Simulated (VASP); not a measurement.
A run of VASP 6.6.1 is set up as follows.

INCAR

```
SYSTEM = Cr
ALGO = Normal ; EDIFF = 1E-6
EDIFFG = -0.01 ; ENCUT = 600
GGA = CA ; IBRION = 2
ISIF = 3 ; ISMEAR = -1
LASPH = .True. ; LCHARG = .False.
LREAL = .False. ; LWAVE = .False.
NELM = 60 ; NSW = 80
PREC = Accurate ; SIGMA = 0.1
```

Contents of KPOINTS:

```
k-points
0
Gamma
  13 13 13
  0 0 0
```

Contents of POSCAR:

```
Cr
1.0
    2.3484326893      0.0000000000      0.0000000000
    0.0000000000      2.3484326893      0.0000000000
    0.0000000000      0.0000000000      2.3484326893
Cr
1
Direct
    0.0000000000      0.0000000000      0.0000000000
```

Potentials or basis: VASP PAW LDA potentials, release 64 (Cr_pv).

The run is started by

```sh
$ cat potpaw_LDA.64/Cr_pv/POTCAR > POTCAR
$ mpirun -np 1 vasp_std > vasp.out
```

Problem. What does it give for the relaxed volume?

Solution. 11.90 Å³/atom.

Problem. Predict the relaxed cell.

Solution. a = 2.283 Å, b = 2.283 Å, c = 2.283 Å, α = 90.00°, β = 90.00°, γ = 90.00°.

Final structure:
```
Cr
1.0
     2.28311    0.00000    0.00000
     0.00000    2.28311    0.00000
     0.00000    0.00000    2.28311
Cr
1
Direct
  0.00000 0.00000 0.00000
```

Caveat: the run has no spin polarisation. Spin polarisation is off, so any magnetic state and its effect on volume and gap are missing.

The LDA cell relaxation behind this took 40 s of wall time on one MPI rank of Intel Xeon 8259CL. The host was shared with other jobs, which can slow a run.
